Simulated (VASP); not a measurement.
A run of VASP 6.6.1 is set up as follows.

The input INCAR:

```
SYSTEM = HfN
PREC = Accurate
ENCUT = 600
EDIFF = 1E-8
ISMEAR = 1
SIGMA = 0.1
LREAL = .FALSE.
LASPH = .TRUE.
NELM = 120
ALGO = Normal
ISIF = 2
LWAVE = .FALSE.
LCHARG = .FALSE.
GGA = PS
NBANDS = 14
IBRION = 8
NSW = 1
GGA_COMPAT = .FALSE.
```

File KPOINTS:

```
regular mesh
0
G
  16 16 16
  0 0 0
```

POSCAR

```
HfN
1.0
    0.0000000000      2.2508659414      2.2508659414
    2.2508659414      0.0000000000      2.2508659414
    2.2508659414      2.2508659414      0.0000000000
Hf N
1 1
Direct
    0.0000000000      0.0000000000      0.0000000000
    0.5000000000      0.5000000000      0.5000000000
```

Potentials or basis: VASP PAW PBE potentials, release 64 (Hf_pv, N).

Run with:

```sh
$ cat potpaw_PBE.64/Hf_pv/POTCAR potpaw_PBE.64/N/POTCAR > POTCAR
$ mpirun -np 1 vasp_std > vasp.out
```

**Question.** Estimate the highest phonon frequency at Γ.

**Answer.** 501 cm⁻¹.

Phonon frequencies in cm⁻¹ (negative: imaginary):
```
              q point        frequencies
(0.000, 0.000, 0.000)  0 0 0 501 501 501
```

Caveat: the cell stands under pressure or tension, which shifts response properties.

The PBEsol phonon run behind this needed 15 min (wall time) on one MPI rank of Intel Xeon 8259CL. The host was shared with other jobs.
